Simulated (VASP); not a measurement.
# MoH3 (R-3c) in VASP: relaxation of cell and atoms with PBE

Aim: the relaxation of cell and atoms of MoH3 with PBE.

All numbers are computed with VASP 6.6.1; they aren't measurements. Logs are shortened: lines on timing, memory, paths and dates and some standing lists are left out, and cuts for length are marked.

## (1) The cell of the first run

It takes space group R-3c (No. 167, trigonal). Conventional cell: a = 4.614 Å, b = 4.614 Å, c = 11.483 Å, α = 90.00°, β = 90.00°, γ = 120.00°. Within 2.3 Å of H (site symmetry 2) lie 2 Mo at 1.74 Å. Within 2.3 Å of Mo (site symmetry -3) lie 6 H at 1.74 Å.

## (2) Relaxation of cell and atoms, PBE

Contents of INCAR:

```
ALGO = Normal ; EDIFF = 1E-7
EDIFFG = -0.08 ; ENCUT = 500
GGA = PE ; GGA_COMPAT = F
IBRION = 2 ; ISIF = 3
ISMEAR = 0 ; LASPH = T
LCHARG = F ; LREAL = F
LWAVE = F ; NELM = 120
NELMIN = 4 ; NSW = 36
PREC = Accurate ; SIGMA = 0.15
```

Contents of KPOINTS:

```
k-points
0
Gamma
  3 3 3
```

Contents of POSCAR:

```
MoH3
1.0
    2.3068422600      1.3318560000      3.8276493900
   -2.3068422600      1.3318560000      3.8276493900
    0.0000000000     -2.6637120100      3.8276493900
H Mo
6 2
Direct
    0.7500000000      0.3780000000      0.1220000000
    0.3780000000      0.1220000000      0.7500000000
    0.1220000000      0.7500000000      0.3780000000
    0.2500000000      0.6220000000      0.8780000000
    0.6220000000      0.8780000000      0.2500000000
    0.8780000000      0.2500000000      0.6220000000
    0.0000000000      0.0000000000      0.0000000000
    0.5000000000      0.5000000000      0.5000000000
```

Potentials or basis: VASP PAW PBE potentials, release 64 (H, Mo_sv).

Command:

```console
cat potpaw_PBE.64/H/POTCAR potpaw_PBE.64/Mo_sv/POTCAR > POTCAR
mpirun -np 1 vasp_std > vasp.out
```

OUTCAR:

```text
EDIFF = 1E-7
   EDIFFG = -0.08
   ENCUT = 500
   GGA = PE
   IBRION = 2
   ISIF = 3
   ISMEAR = 0
   LASPH = T
   LREAL = F
   NELM = 120
   NELMIN = 4
   NSW = 36
   PREC = Accurate

 ion  position               nearest neighbor table
   1  0.750  0.378  0.122-   7 1.74   8 1.74
   2  0.378  0.122  0.750-   7 1.74   8 1.74
   3  0.122  0.750  0.378-   8 1.74   7 1.74
   4  0.250  0.622  0.878-   7 1.74   8 1.74
   5  0.622  0.878  0.250-   7 1.74   8 1.74
   6  0.878  0.250  0.622-   8 1.74   7 1.74
   7  0.000  0.000  0.000-   1 1.74   4 1.74   2 1.74   5 1.74   3 1.74   6 1.74   8 3.28   8 3.28
                             8 3.28   8 3.28   8 3.28   8 3.28
   8  0.500  0.500  0.500-   3 1.74   6 1.74   5 1.74   2 1.74   1 1.74   4 1.74   7 3.28   7 3.28
                             7 3.28   7 3.28   7 3.28   7 3.28

  LATTYP: Found a trigonal (rhomboedric) cell.
 ALAT       =     4.6632886968
 COS(alpha) =     0.5105805902

  Lattice vectors:

 A1 = (   2.3068422600,   1.3318560000,   3.8276493900)
 A2 = (  -2.3068422600,   1.3318560000,   3.8276493900)
 A3 = (   0.0000000000,  -2.6637120100,   3.8276493900)

Analysis of symmetry for initial positions (statically):
=====================================================================
 Subroutine PRICEL returns:
 Original cell was already a primitive cell.

 Routine SETGRP: Setting up the symmetry group for a
 trigonal (rhombohedral) supercell.

 Subroutine GETGRP returns: Found 12 space group operations
 (whereof  6 operations were pure point group operations)
 out of a pool of 12 trial point group operations.

The static configuration has the point symmetry S_6 .
 The point group associated with its full space group is D_3d.

Analysis of symmetry for dynamics (positions and initial velocities):
=====================================================================
 Subroutine PRICEL returns:
 Original cell was already a primitive cell.

 Routine SETGRP: Setting up the symmetry group for a
 trigonal (rhombohedral) supercell.

 Subroutine GETGRP returns: Found 12 space group operations
 (whereof  6 operations were pure point group operations)
 out of a pool of 12 trial point group operations.

The dynamic configuration has the point symmetry S_6 .
 The point group associated with its full space group is D_3d.

 Subroutine INISYM returns: Found 12 space group operations
 (whereof  6 operations are pure point group operations),
 and found     1 'primitive' translations

----------------------------------------------------------------------------------------

                                     Primitive cell

  volume of cell :      70.5600

  direct lattice vectors                    reciprocal lattice vectors
     2.306842260  1.331856000  3.827649390     0.216746506  0.125138653  0.087085650
    -2.306842260  1.331856000  3.827649390    -0.216746506  0.125138653  0.087085650
     0.000000000 -2.663712010  3.827649390     0.000000000 -0.250277307  0.087085649

  length of vectors
     4.663288697  4.663288697  4.663288703     0.264995549  0.264995549  0.264995548

  position of ions in fractional coordinates (direct lattice)
     0.750000000  0.378000000  0.122000000
     0.378000000  0.122000000  0.750000000
     0.122000000  0.750000000  0.378000000
     0.250000000  0.622000000  0.878000000
     0.622000000  0.878000000  0.250000000
     0.878000000  0.250000000  0.622000000
     0.000000000  0.000000000  0.000000000
     0.500000000  0.500000000  0.500000000

  ion indices of the primitive-cell ions
   primitive index   ion index
                 1           1
                 2           2
                 3           3
                 4           4
                 5           5
                 6           6
                 7           7
                 8           8

----------------------------------------------------------------------------------------

 KPOINTS: k-points

Automatic generation of k-mesh.
 Grid dimensions read from file:
 generate k-points for:    3    3    3

 Generating k-lattice:

  Cartesian coordinates                     Fractional coordinates (reciprocal lattice)
     0.072248835  0.041712884  0.029028550     0.333333333  0.000000000 -0.000000000
    -0.072248835  0.041712884  0.029028550     0.000000000  0.333333333 -0.000000000
     0.000000000 -0.083425769  0.029028550    -0.000000000 -0.000000000  0.333333333

  Length of vectors
     0.088331850  0.088331850  0.088331849

  Shift w.r.t. Gamma in fractional coordinates (k-lattice)
     0.000000000  0.000000000  0.000000000

 Subroutine IBZKPT returns following result:
 ===========================================

 Found      6 irreducible k-points:

 Following reciprocal coordinates:
            Coordinates               Weight
  0.000000  0.000000  0.000000      1.000000
  0.333333  0.000000  0.000000      6.000000
  0.333333  0.333333  0.000000      6.000000
 -0.333333  0.333333  0.000000      6.000000
  0.333333  0.333333  0.333333      2.000000
 -0.333333  0.333333  0.333333      6.000000
   k-points           NKPTS =      6   k-points in BZ     NKDIM =      6   number of bands    NBANDS=     22
   number of dos      NEDOS =    301   number of ions     NIONS =      8
   total plane-waves  NPLWV =  46656
   dimension x,y,z NGX =    36 NGY =   36 NGZ =   36
   dimension x,y,z NGXF=    72 NGYF=   72 NGZF=   72
   ions per type =               6   2
   NGX,Y,Z   is equivalent  to a cutoff of  12.83, 12.83, 12.83 a.u.
   NGXF,Y,Z  is equivalent  to a cutoff of  25.67, 25.67, 25.67 a.u.
 SYSTEM =  unknown system
   PREC   = accura    normal or accurate (medium, high low for compatibility)
   ISTART =      0    job   : 0-new  1-cont  2-samecut
   ICHARG =      2    charge: 1-file 2-atom 10-const
   ISPIN  =      1    spin polarized calculation?
   LNONCOLLINEAR =      F non collinear calculations
   LSORBIT =      F    spin-orbit coupling
   LASPH  =      T    aspherical Exc in radial PAW
   ENCUT  =  500.0 eV  36.75 Ry    6.06 a.u.   8.50  8.50  8.50*2*pi/ulx,y,z
   NELM   =    120;   NELMIN=  4; NELMDL= -5     # of ELM steps
   EDIFF  = 0.1E-06   stopping-criterion for ELM
   LREAL  =      F    real-space projection
   EDIFFG = -.8E-01   stopping-criterion for IOM
   NSW    =     36    number of steps for IOM
   IBRION =      2    ionic relax: 0-MD 1-quasi-New 2-CG
   NFREE  =      1    steps in history (QN), initial steepest desc. (CG)
   ISIF   =      3    stress and relaxation
   ISYM   =      2    0-nonsym 1-usesym 2-fastsym
   POTIM  = 0.5000    time-step for ionic-motion
   TEBEG  =    0.0;   TEEND  =   0.0 temperature during run
   PSTRESS=    0.0 pullay stress
   NELECT =      34.0000    total number of electrons
   NUPDOWN=      -1.0000    fix difference up-down
   EMIN   =  10.00;   EMAX   =-10.00  energy-range for DOS
   EFERMI =   0.00;   METHOD = LEGACY
   ISMEAR =     0;   SIGMA  =   0.15  broadening in eV -4-tet -1-fermi 0-gaus
   EFERMI_NEDOS =   21; number of points for ismear=-14 and -15
   IALGO  =     38    algorithm
   IMIX   =      4    mixing-type and parameters
     AMIX     =   0.40;   BMIX     =  1.00
     AMIX_MAG =   1.60;   BMIX_MAG =  1.00
  volume/ion in A,a.u.               =       8.82        59.52
  Fermi-wavevector in a.u.,A,eV,Ry     =   1.283458  2.425384 22.412388  1.647264
  Thomas-Fermi vector in A             =   2.415709
   LORBIT       =      0    0 simple, 1 ext, 2 COOP (PROOUT), +10 PAW based schemes
   GGA     = PE    functional components
   LHFCALC =     F    Hartree Fock is set to
   AEXX    =    0.0000 exact exchange contribution
   IVDW    =     0    specifies the selected vdW correction
   LEPSILON=     F    determine dielectric tensor
   LRPA    =     F    only Hartree local field effects (RPA)
 conjugate gradient relaxation of ions
 non-spin polarized calculation
 Gauss-broadening in eV      SIGMA  =   0.15
  energy-cutoff  :      500.00
  volume of cell :       70.56
 maximum number of plane-waves:      1813
 NGX is ok and might be reduce to    36
   NGX = 17   NGY = 17   NGZ = 17

--------------------------------------- Ionic step        1  -------------------------------------------

 number of electron      33.9999996 magnetization

 Free energy of the ion-electron system (eV)
  ---------------------------------------------------
  ext. energy  EPLUGINS =         0.00000000
  ---------------------------------------------------
  free energy    TOTEN  =       -36.97648928 eV

  energy without entropy =      -36.91160886  energy(sigma->0) =      -36.94404907

------------------------ aborting loop because EDIFF is reached ----------------------------------------

  FORCE on cell =-STRESS in cart. coord.  units (eV):
  Direction    XX          YY          ZZ          XY          YZ          ZX
  --------------------------------------------------------------------------------------
  -------------------------------------------------------------------------------------
  Total        2.5016929      2.5016929      2.4088753      0.0000000     -0.0000000      0.0000000
  in kB       56.8049277     56.8049280     54.6973563      0.0000000     -0.0000000      0.0000000
  external PRESSURE =      56.1024040 kB  Pullay stress =       0.0000000 kB
[... 71 lines left out ...]
--------------------------------------- Ionic step        3  -------------------------------------------

 number of electron      34.0000002 magnetization

 E-fermi :   3.5097     XC(G=0):  -9.9752

 val. band max:        3.5004333351   @ k =  -0.3333   0.3333   0.3333
 cond. band min:       3.5608274290   @ k =   0.3333   0.3333   0.0000
 fundamental gap:      0.0603940939
 Fermi energy:         3.5097262526

 k-point     1 :       0.0000    0.0000    0.0000
  band No.  band energies     occupation
      1     -57.6752      2.00000
      2     -57.6446      2.00000
      3     -31.8302      2.00000
      4     -31.7781      2.00000
      5     -31.7781      2.00000
      6     -31.6871      2.00000
[... 174 lines left out ...]
  FREE ENERGIE OF THE ION-ELECTRON SYSTEM (eV)
  ---------------------------------------------------
  free  energy   TOTEN  =       -37.1420911515 eV

  energy  without entropy=      -37.0660089822  energy(sigma->0) =      -37.10405007

[... ionic steps 4 to 12 ...]

--------------------------------------- Ionic step       13  -------------------------------------------

 number of electron      34.0000003 magnetization

------------------------ aborting loop because EDIFF is reached ----------------------------------------
[... 79 lines left out ...]
--------------------------------------- Ionic step       15  -------------------------------------------

 number of electron      33.9999998 magnetization

 Free energy of the ion-electron system (eV)
  ---------------------------------------------------
  ext. energy  EPLUGINS =         0.00000000
  ---------------------------------------------------
  free energy    TOTEN  =       -38.18479389 eV

  energy without entropy =      -38.12631889  energy(sigma->0) =      -38.15555639

 E-fermi :   6.8450     XC(G=0): -11.6090

 val. band max:        6.7753581869   @ k =  -0.3333   0.3333   0.3333
 cond. band min:       6.8502207182   @ k =   0.3333   0.3333   0.0000
 fundamental gap:      0.0748625313
 Fermi energy:         6.8449979921

 k-point     1 :       0.0000    0.0000    0.0000
  band No.  band energies     occupation
      1     -54.3102      2.00000
      2     -54.2177      2.00000
      3     -28.6666      2.00000
      4     -28.4205      2.00000
      5     -28.4205      2.00000
      6     -28.2989      2.00000
[... 174 lines left out ...]
  FREE ENERGIE OF THE ION-ELECTRON SYSTEM (eV)
  ---------------------------------------------------
  free  energy   TOTEN  =       -38.1847938860 eV

  energy  without entropy=      -38.1263188875  energy(sigma->0) =      -38.15555639

 reached required accuracy - stopping structural energy minimisation
```

It took 3.5 min on 1 thread of Intel Xeon 8481C, shared host; peak memory 0.22 GiB.

Results:

* Free energy: -38.1848 eV
* Relaxed volume: 7.03 Å³/atom
* Relaxed cell: a = 4.529 Å, b = 4.529 Å, c = 4.529 Å, α = 53.86°, β = 53.86°, γ = 53.86°
* Space group after relaxing (to 0.1 Å): R-3c (No. 167)
* Energy gained by relaxing: 151.0 meV/atom
* Ionic steps: 15
* Pressure after relaxing: 0.8 GPa
* Largest force after relaxing: 0.031 eV/Å
* Band gap on the k mesh: zero (bands 17 and 18 overlap by 0.67 eV)

Forces in eV/Å, atoms in the order of the input:
```
H    0.015 -0.027  0.000
H   -0.031  0.000  0.000
H    0.015  0.027  0.000
H   -0.015  0.027  0.000
H    0.031  0.000  0.000
H   -0.015 -0.027  0.000
Mo   0.000  0.000  0.000
Mo   0.000  0.000  0.000
```

Stress tensor (GPa, compression positive):
```
0.30 0.00 0.00
0.00 0.30 0.00
0.00 0.00 1.82
```

Step by step:
```
step  energy change (eV)  largest force (eV/Å)  pressure (GPa)  volume (Å³)
   1              0.0000                0.6877            5.61        70.56
   2             -0.1541                0.4464           -1.28        73.76
   3             -0.1656                0.3643           -3.39        74.90
   4             -0.2561                0.3625           -3.46        73.80
   5             -0.5223                0.3283           -3.87        70.59
   6             -0.9553                0.1054           -5.11        64.43
   7             -0.6277                1.0205           -2.42        53.20
   8             -1.0647                0.0437           -4.29        61.76
   9             -1.1111                0.3096           -4.72        57.50
  10             -1.1247                0.0980           -4.78        59.48
  11             -0.8007                0.6187           21.88        51.08
  12             -1.1626                0.0618            0.30        57.35
  13             -1.1627                0.0698            0.57        57.24
  14             -1.1836                0.0387            0.68        56.97
  15             -1.2083                0.0306            0.81        56.27
```

Final structure:
```
CELL_PARAMETERS angstrom
2.05134 1.18434 3.86048
-2.05134 1.18434 3.86048
0.00000 -2.36869 3.86048
ATOMIC_POSITIONS crystal
H 0.75000 0.49493 0.00507
H 0.49493 0.00507 0.75000
H 0.00507 0.75000 0.49493
H 0.25000 0.50507 0.99493
H 0.50507 0.99493 0.25000
H 0.99493 0.25000 0.50507
Mo 0.00000 0.00000 0.00000
Mo 0.50000 0.50000 0.50000
```

Levels at points of the mesh, in eV from the Fermi level:
```tsv
k point	band 14	band 15	band 16	band 17	band 18	band 19	band 20	band 21
(0.00, 0.00, 0.00)	-2.70	-2.70	0.54	0.54	1.03	1.03	1.50	2.75
```

Caveat: the k points lie up to 0.62 Å⁻¹ apart in the final cell, too coarse for converged energies and pressures of a metal; the volume moved by over 15 % at a fixed basis, so the end points are rough.

The gap in the log of VASP goes by the Fermi energy; the results here count the filled bands.